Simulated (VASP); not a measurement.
Ta2B2O:

```
CELL_PARAMETERS angstrom
3.73495 0.00000 0.00000
0.00000 3.73495 0.00000
0.00000 0.00000 4.63205
ATOMIC_POSITIONS crystal
Ta 0.00000 0.00000 0.76770
Ta 0.00000 0.00000 0.23230
B 0.50000 0.00000 0.50000
B 0.00000 0.50000 0.50000
O 0.50000 0.50000 0.00000
```

The cell was generated, and may not be a known phase.

* Program: VASP 6.6.1
* Task: relaxation of cell and atoms
* Functional: PBE
* Potentials or basis: VASP PAW PBE potentials, release 64 (Ta_pv, B, O)
* Cutoff: 600 eV
* k mesh: 3 × 3 × 3
* Occupations: gaussian, width 0.15 eV
* Spin: no spin polarisation

At the start: pressure 17.9 GPa; volume 12.92 Å³/atom.

Task: How do energy, volume and symmetry change on relaxing?

Result: Over 17 steps the energy falls by 1614.1 meV/atom and the volume is 10.90 Å³/atom (-15.7 %); space group P4/mmm (No. 123, to 0.1 Å) before and after.

Step by step:
```
step  energy change (eV)  largest force (eV/Å)  pressure (GPa)  volume (Å³)
   1              0.0000                6.7304           17.88        64.62
   2             -3.2289                8.5762            6.32        75.51
   3             -3.6905                5.0537            2.99        71.26
   4             -3.6388                6.5138            3.83        72.78
   5             -4.5109                0.9512          -35.21        79.59
   6             -4.8718                0.6320          -24.42        77.12
   7             -7.3110                0.3844          -18.80        61.58
   8             -7.3940                0.2564          -17.19        59.81
   9             -7.3767                0.7233          -11.91        56.32
  10             -7.4163                0.0884          -16.33        58.98
  11             -7.4753                4.2724           24.23        51.32
  12             -7.8037                2.1647            1.83        54.78
  13             -8.0553                0.4999            4.29        53.58
  14             -8.0563                0.3062            4.57        53.50
  15             -8.0504                0.5251           -4.41        55.34
  16             -8.0697                0.0895            0.28        54.32
  17             -8.0706                0.0142           -0.03        54.49
```

Final structure:
```cif
data_structure
_symmetry_space_group_name_H-M 'P 1'
_symmetry_Int_Tables_number 1
_cell_length_a 2.9391
_cell_length_b 2.9391
_cell_length_c 6.3076
_cell_angle_alpha 90.000
_cell_angle_beta 90.000
_cell_angle_gamma 90.000
_cell_volume 54.49
loop_
_atom_site_label
_atom_site_type_symbol
_atom_site_fract_x
_atom_site_fract_y
_atom_site_fract_z
_atom_site_occupancy
Ta1 Ta 0.00000 0.00000 0.77536 1
Ta2 Ta 0.00000 0.00000 0.22464 1
B1 B 0.50000 0.00000 0.50000 1
B2 B 0.00000 0.50000 0.50000 1
O1 O 0.50000 0.50000 0.00000 1
```

Caveat: the k points lie up to 0.71 Å⁻¹ apart in the final cell, too coarse for converged energies and pressures of a metal; the volume moved by over 15 % at a fixed basis, so the end points are rough.

Timing: the PBE cell relaxation behind this (5 atoms in its input) took 2.8 min of wall time on one MPI rank of Intel Xeon 8481C. The command was `mpirun -np 1 vasp_std > vasp.out`. The host was shared with other jobs.
